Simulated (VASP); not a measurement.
# Na (Im-3m) in VASP: single point with LDA

Aim: the single point of Na with LDA.

Everything below comes from runs of VASP 6.6.1. Logs are shortened: lines on timing, memory, paths and dates and some standing lists are left out, and cuts for length are marked.

### 1 The cell of the first run

The structure is cubic, space group Im-3m (No. 229). The conventional cell has a = 4.057 Å, b = 4.057 Å, c = 4.057 Å, α = 90.00°, β = 90.00°, γ = 90.00°. Within 4.6 Å of Na (site symmetry m-3m) lie 14 Na at 3.51 to 4.06 Å.

### 2 Single point, LDA

INCAR reads:

```
SYSTEM = Na
ALGO     = Normal         ! electronic algorithm
EDIFF    = 1E-6           ! SCF threshold, eV
ENCUT    = 500            ! plane-wave cutoff, eV
GGA      = CA             ! functional
GGA_COMPAT= .False.      
ISIF     = 2              ! what is computed and relaxed
ISMEAR   = -1             ! smearing method
LASPH    = .True.         ! aspherical terms in the spheres
LCHARG   = .False.        ! write CHGCAR
LREAL    = .False.        ! projectors in reciprocal space
LWAVE    = .False.        ! write WAVECAR
NBANDS   = 10             ! bands
NELM     = 120            ! most SCF steps
PREC     = Accurate       ! precision mode
SIGMA    = 0.05           ! smearing width, eV
```

KPOINTS reads:

```
Automatic mesh
0
Gamma
  13 13 13
  0.5 0.5 0.5
```

POSCAR reads:

```
Na
1.0
   -2.0287108707      2.0287108707      2.0287108707
    2.0287108707     -2.0287108707      2.0287108707
    2.0287108707      2.0287108707     -2.0287108707
Na
1
Direct
    0.0000000000      0.0000000000      0.0000000000
```

Potentials or basis: VASP PAW LDA potentials, release 64 (Na_pv).

On the command line:

```sh
> cat potpaw_LDA.64/Na_pv/POTCAR > POTCAR
> mpirun -np 1 vasp_std > vasp.out
```

OUTCAR:

```text
SYSTEM = Na
   EDIFF = 1E-6
   ENCUT = 500
   GGA = CA
   ISIF = 2
   ISMEAR = -1
   LASPH = .True.
   LREAL = .False.
   NELM = 120
   PREC = Accurate

 ion  position               nearest neighbor table
   1  0.000  0.000  0.000-

  LATTYP: Found a body centered cubic cell.
 ALAT       =     4.0574217414

  Lattice vectors:

 A1 = (  -2.0287108707,   2.0287108707,   2.0287108707)
 A2 = (   2.0287108707,  -2.0287108707,   2.0287108707)
 A3 = (   2.0287108707,   2.0287108707,  -2.0287108707)

Analysis of symmetry for initial positions (statically):
=====================================================================
 Subroutine PRICEL returns:
 Original cell was already a primitive cell.

 Routine SETGRP: Setting up the symmetry group for a
 body centered cubic supercell.

 Subroutine GETGRP returns: Found 48 space group operations
 (whereof 48 operations were pure point group operations)
 out of a pool of 48 trial point group operations.

The static configuration has the point symmetry O_h .

Analysis of symmetry for dynamics (positions and initial velocities):
=====================================================================
 Subroutine PRICEL returns:
 Original cell was already a primitive cell.

 Routine SETGRP: Setting up the symmetry group for a
 body centered cubic supercell.

 Subroutine GETGRP returns: Found 48 space group operations
 (whereof 48 operations were pure point group operations)
 out of a pool of 48 trial point group operations.

The dynamic configuration has the point symmetry O_h .

 Subroutine INISYM returns: Found 48 space group operations
 (whereof 48 operations are pure point group operations),
 and found     1 'primitive' translations

----------------------------------------------------------------------------------------

                                     Primitive cell

  volume of cell :      33.3980

  direct lattice vectors                    reciprocal lattice vectors
    -2.028710871  2.028710871  2.028710871     0.000000000  0.246461932  0.246461932
     2.028710871 -2.028710871  2.028710871     0.246461932  0.000000000  0.246461932
     2.028710871  2.028710871 -2.028710871     0.246461932  0.246461932  0.000000000

  length of vectors
     3.513830302  3.513830302  3.513830302     0.348549806  0.348549806  0.348549806

  position of ions in fractional coordinates (direct lattice)
     0.000000000  0.000000000  0.000000000

  ion indices of the primitive-cell ions
   primitive index   ion index
                 1           1

----------------------------------------------------------------------------------------

 KPOINTS: Automatic mesh

Automatic generation of k-mesh.
 Grid dimensions read from file:
 generate k-points for:   13   13   13

 Generating k-lattice:

  Cartesian coordinates                     Fractional coordinates (reciprocal lattice)
     0.000000000  0.018958610  0.018958610     0.076923077  0.000000000  0.000000000
     0.018958610  0.000000000  0.018958610     0.000000000  0.076923077  0.000000000
     0.018958610  0.018958610  0.000000000     0.000000000  0.000000000  0.076923077

  Length of vectors
     0.026811524  0.026811524  0.026811524

  Shift w.r.t. Gamma in fractional coordinates (k-lattice)
     0.500000000  0.500000000  0.500000000

 Subroutine IBZKPT returns following result:
 ===========================================

 Found     84 irreducible k-points:

 Following reciprocal coordinates:
            Coordinates               Weight
  0.038462  0.038462  0.038462      8.000000
  0.115385  0.038462  0.038462     24.000000
  0.192308  0.038462  0.038462     24.000000
  0.269231  0.038462  0.038462     24.000000
  0.346154  0.038462  0.038462     24.000000
  0.423077  0.038462  0.038462     24.000000
[... 16 lines left out ...]
 -0.346154  0.346154  0.038462     24.000000
 -0.269231  0.346154  0.038462     48.000000
 [... further k-points ...]
   k-points           NKPTS =     84   k-points in BZ     NKDIM =     84   number of bands    NBANDS=     10
   number of dos      NEDOS =    301   number of ions     NIONS =      1
   total plane-waves  NPLWV =  21952
   dimension x,y,z NGX =    28 NGY =   28 NGZ =   28
   dimension x,y,z NGXF=    56 NGYF=   56 NGZF=   56
   ions per type =               1
   NGX,Y,Z   is equivalent  to a cutoff of  13.25, 13.25, 13.25 a.u.
   NGXF,Y,Z  is equivalent  to a cutoff of  26.49, 26.49, 26.49 a.u.
 SYSTEM =  Na
   PREC   = accura    normal or accurate (medium, high low for compatibility)
   ISTART =      0    job   : 0-new  1-cont  2-samecut
   ICHARG =      2    charge: 1-file 2-atom 10-const
   ISPIN  =      1    spin polarized calculation?
   LNONCOLLINEAR =      F non collinear calculations
   LSORBIT =      F    spin-orbit coupling
   LASPH  =      T    aspherical Exc in radial PAW
   ENCUT  =  500.0 eV  36.75 Ry    6.06 a.u.   6.41  6.41  6.41*2*pi/ulx,y,z
   NELM   =    120;   NELMIN=  2; NELMDL= -5     # of ELM steps
   EDIFF  = 0.1E-05   stopping-criterion for ELM
   LREAL  =      F    real-space projection
   EDIFFG = 0.1E-04   stopping-criterion for IOM
   NSW    =      0    number of steps for IOM
   IBRION =     -1    ionic relax: 0-MD 1-quasi-New 2-CG
   NFREE  =      0    steps in history (QN), initial steepest desc. (CG)
   ISIF   =      2    stress and relaxation
   ISYM   =      2    0-nonsym 1-usesym 2-fastsym
   POTIM  = 0.5000    time-step for ionic-motion
   TEBEG  =    0.0;   TEEND  =   0.0 temperature during run
   PSTRESS=    0.0 pullay stress
   NELECT =       7.0000    total number of electrons
   NUPDOWN=      -1.0000    fix difference up-down
   EMIN   =  10.00;   EMAX   =-10.00  energy-range for DOS
   EFERMI =   0.00;   METHOD = LEGACY
   ISMEAR =    -1;   SIGMA  =   0.05  broadening in eV -4-tet -1-fermi 0-gaus
   EFERMI_NEDOS =   21; number of points for ismear=-14 and -15
   IALGO  =     38    algorithm
   IMIX   =      4    mixing-type and parameters
     AMIX     =   0.40;   BMIX     =  1.00
     AMIX_MAG =   1.60;   BMIX_MAG =  1.00
  volume/ion in A,a.u.               =      33.40       225.38
  Fermi-wavevector in a.u.,A,eV,Ry     =   0.972450  1.837664 12.866476  0.945659
  Thomas-Fermi vector in A             =   2.102750
   LORBIT       =      0    0 simple, 1 ext, 2 COOP (PROOUT), +10 PAW based schemes
   GGA     = CA    functional components
   LHFCALC =     F    Hartree Fock is set to
   AEXX    =    0.0000 exact exchange contribution
   IVDW    =     0    specifies the selected vdW correction
   LEPSILON=     F    determine dielectric tensor
   LRPA    =     F    only Hartree local field effects (RPA)
 non-spin polarized calculation
  energy-cutoff  :      500.00
  volume of cell :       33.40
 maximum number of plane-waves:       867
 NGX is ok and might be reduce to    28

 number of electron       7.0000010 magnetization

 Free energy of the ion-electron system (eV)
  ---------------------------------------------------
  ext. energy  EPLUGINS =         0.00000000
  ---------------------------------------------------
  free energy    TOTEN  =        -1.45566968 eV

  energy without entropy =       -1.45160053  energy(sigma->0) =       -1.45363510

 E-fermi :   0.4708     XC(G=0):  -7.0276

 val. band max:        0.4702804165   @ k =   0.3462   0.1154   0.0385
 cond. band min:       0.4709777877   @ k =  -0.4231   0.4231   0.1154
 fundamental gap:      0.0006973712
 Fermi energy:         0.4708439672

 k-point     1 :       0.0385    0.0385    0.0385
  band No.  band energies     occupation
      1     -24.4045      2.00000
      2     -24.4001      2.00000
      3     -24.4001      2.00000
      4      -2.8747      2.00000
      5      11.3510      0.00000
      6      11.3510      0.00000
      7      11.9992      0.00000
      8      13.5971      0.00000
      9      13.5971      0.00000
     10      14.8278      0.00000

 k-point     2 :       0.1154    0.0385    0.0385
  band No.  band energies     occupation
      1     -24.4129      2.00000
      2     -24.4026      2.00000
      3     -24.4001      2.00000
      4      -2.5399      2.00000
      5       9.3505      0.00000
      6      10.3671      0.00000
      7      11.2288      0.00000
      8      13.1211      0.00000
      9      13.5224      0.00000
     10      15.2109      0.00000

 k-point     3 :       0.1923    0.0385    0.0385
  band No.  band energies     occupation
      1     -24.4240      2.00000
      2     -24.4068      2.00000
      3     -24.4001      2.00000
      4      -1.9873      2.00000
      5       7.3557      0.00000
      6       9.5608      0.00000
      7      10.5742      0.00000
      8      12.4030      0.00000
      9      13.2017      0.00000
     10      15.5868      0.00000

 k-point     4 :       0.2692    0.0385    0.0385
  band No.  band energies     occupation
      1     -24.4357      2.00000
      2     -24.4113      2.00000
      3     -24.4002      2.00000
      4      -1.2244      2.00000
      5       5.4993      0.00000
      6       8.9514      0.00000
      7      10.0618      0.00000
      8      11.8360      0.00000
      9      12.8034      0.00000
     10      16.2029      0.00000
[... 222 lines left out ...]
 k-point    22 :      -0.1923    0.2692    0.0385
  band No.  band energies     occupation
      1     -24.4241      2.00000
      2     -24.4080      2.00000
      3     -24.4021      2.00000
      4      -1.8775      2.00000
      5       7.4156      0.00000
      6       8.8381      0.00000
      7      11.4093      0.00000
      8      11.5395      0.00000
      9      13.0812      0.00000
     10      14.6573      0.00000

 k-point    23 :      -0.3462    0.3462    0.0385
  band No.  band energies     occupation
      1     -24.4408      2.00000
      2     -24.4135      2.00000
      3     -24.4001      2.00000
      4      -0.7939      2.00000
      5       4.6110      0.00000
      6       9.2503      0.00000
      7      10.4387      0.00000
      8      10.8422      0.00000
      9      12.2114      0.00000
     10      15.4240      0.00000

 k-point    24 :      -0.2692    0.3462    0.0385
  band No.  band energies     occupation
      1     -24.4353      2.00000
      2     -24.4126      2.00000
      3     -24.4021      2.00000
      4      -1.1164      2.00000
      5       5.5867      0.00000
      6       8.2270      0.00000
      7      10.9244      0.00000
      8      11.0456      0.00000
      9      13.3582      0.00000
     10      14.4004      0.00000

 [... further k-points ...]

------------------------ aborting loop because EDIFF is reached ----------------------------------------

  FORCE on cell =-STRESS in cart. coord.  units (eV):
  Direction    XX          YY          ZZ          XY          YZ          ZX
  --------------------------------------------------------------------------------------
  -------------------------------------------------------------------------------------
  Total       -0.0166780     -0.0166780     -0.0166780      0.0000000      0.0000000      0.0000000
  in kB       -0.8000815     -0.8000815     -0.8000815      0.0000000      0.0000000      0.0000000
  external PRESSURE =      -0.8000815 kB  Pullay stress =       0.0000000 kB

 VOLUME and BASIS-vectors are now :
 -----------------------------------------------------------------------------
  energy-cutoff  :      500.00
  volume of cell :       33.40
      direct lattice vectors                 reciprocal lattice vectors
    -2.028710871  2.028710871  2.028710871     0.000000000  0.246461932  0.246461932
     2.028710871 -2.028710871  2.028710871     0.246461932  0.000000000  0.246461932
     2.028710871  2.028710871 -2.028710871     0.246461932  0.246461932  0.000000000

 POSITION                                       TOTAL-FORCE (eV/Angst)
 -----------------------------------------------------------------------------------
      0.00000      0.00000      0.00000        -0.000000     -0.000000      0.000000
 -----------------------------------------------------------------------------------
    total drift:                               -0.000000     -0.000000     -0.000000

  FREE ENERGIE OF THE ION-ELECTRON SYSTEM (eV)
  ---------------------------------------------------
  free  energy   TOTEN  =        -1.4556696817 eV

  energy  without entropy=       -1.4516005273  energy(sigma->0) =       -1.45363510
```

Run time: 22 s. Hardware: 1 thread of Intel Xeon 8481C, shared host; peak memory 0.14 GiB.

Results:

- Free energy: -1.4557 eV
- Pressure: -0.1 GPa
- Band gap on the k mesh: zero (an odd number of electrons rules out a gap without spin polarisation)
